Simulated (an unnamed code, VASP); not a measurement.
## Two plane-wave programs on TaSe2

```xyz
3
Lattice="3.4712 0.0000 0.0000 -1.7356 3.0061 0.0000 0.0000 0.0000 12.3521" Properties=species:S:1:pos:R:3 pbc="T T T"
Se    0.0000    2.0041    4.5000
Se    0.0000    2.0041    7.8521
Ta    1.7356    1.0020    6.1760
```

Alike in both runs: task single point; functional PBE; k mesh 12 × 12 × 1; occupations gaussian, width 0.05 eV; no spin polarisation.

|  | VASP | unnamed code |
| --- | --- | --- |
| version | VASP 6.6.1 | unnamed code |
| potentials or method | VASP PAW PBE potentials, release 64 (Se, Ta_pv), cutoff 400 eV | plane-wave PAW, scalar-relativistic |
| valence electrons in the cell | 23 | 45 |

|  | VASP | unnamed code | unnamed code less VASP |
| --- | --- | --- | --- |
| rms of the force components (eV/Å) | 0.014 | 0.001 | -0.0130 |

VASP's potentials hold 23 valence electrons a cell and the unnamed code's 45, so a difference there can come from the potentials and not from the codes. The unnamed code's warnings: vacuum density over bound.

Spin-orbit coupling is off throughout.

Run times:

|  | VASP | unnamed code |
| --- | --- | --- |
| wall time | not given | 3 s |
| run on | 1 core | 8 threads |
| processor | Intel Xeon Platinum 8259CL (Skylake/Cascade Lake) | Intel Xeon at 2.7 GHz |
| launch command | `mpirun -np 1 vasp_std > vasp.out` | `dft run input.yaml --threads 8 --pin off --max-ram 14336MiB --backend cpu --events-out ev --progress --plain --runs-dir out` |

Each time is that of a single run on a shared host, so it is rough. A time includes anything else that the run computed. The unnamed code was a development build. These times show the scale of the cost.
